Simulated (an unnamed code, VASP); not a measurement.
**HfO2 in VASP and in the unnamed code**

```
Hf O
1.0
     0.00000    2.46593    2.59239
     2.46593    0.00000    2.59239
     2.46593    2.46593    0.00000
Hf O
1 2
Cartesian
  0.0000 0.0000 0.0000
  1.2330 1.2330 1.2962
  3.6989 3.6989 3.8886
```

Change from the starting cell: strain -0.025 along x and y, +0.025 along z, atoms carried along.

Alike in both runs: task single point; functional r2SCAN; k mesh 8 × 8 × 8; occupations gaussian, width 0.05 eV; no spin polarisation.

|  | VASP | unnamed code |
| --- | --- | --- |
| version | VASP 6.6.1 | unnamed code |
| potentials or method | VASP PAW PBE potentials, release 64 (Hf_pv, O) | scalar-relativistic, plane waves, PAW |
| plane-wave cutoff (eV) | 520 | 500 |
| valence electrons in the cell | 22 | 38 |

|  | VASP | unnamed code | unnamed code less VASP |
| --- | --- | --- | --- |
| gap on the k mesh at the Fermi level (eV) | 3.86 | 3.86 | -0.008 |
| least direct gap on the mesh (eV) | 4.05 | 4.04 | -0.014 |
| pressure (GPa) | 3.3 | 7.5 | +4.22 |
| traceless stress, the component that is largest in VASP (GPa) | -17.40 | -17.09 | +0.312 |

VASP's potentials were made for PBE, not for r2SCAN. One of these differences is far larger than is usual between the two programs; its cause wasn't traced. VASP's potentials hold 22 valence electrons a cell and the unnamed code's 38, so a difference there can come from the potentials and not from the codes.

Spin-orbit coupling is off throughout.

Run times:

- unnamed code: 2.8 s of wall time on 2 threads of a virtual AMD Turin (Zen 5), started by `dft run input.yaml --threads 2 --pin off --max-ram 5120MiB --backend cpu --events-out ev --progress --plain --runs-dir out`.

Each time is that of a single run on a shared host, so it is rough. A time includes anything else that the run computed. The unnamed code was a development build.
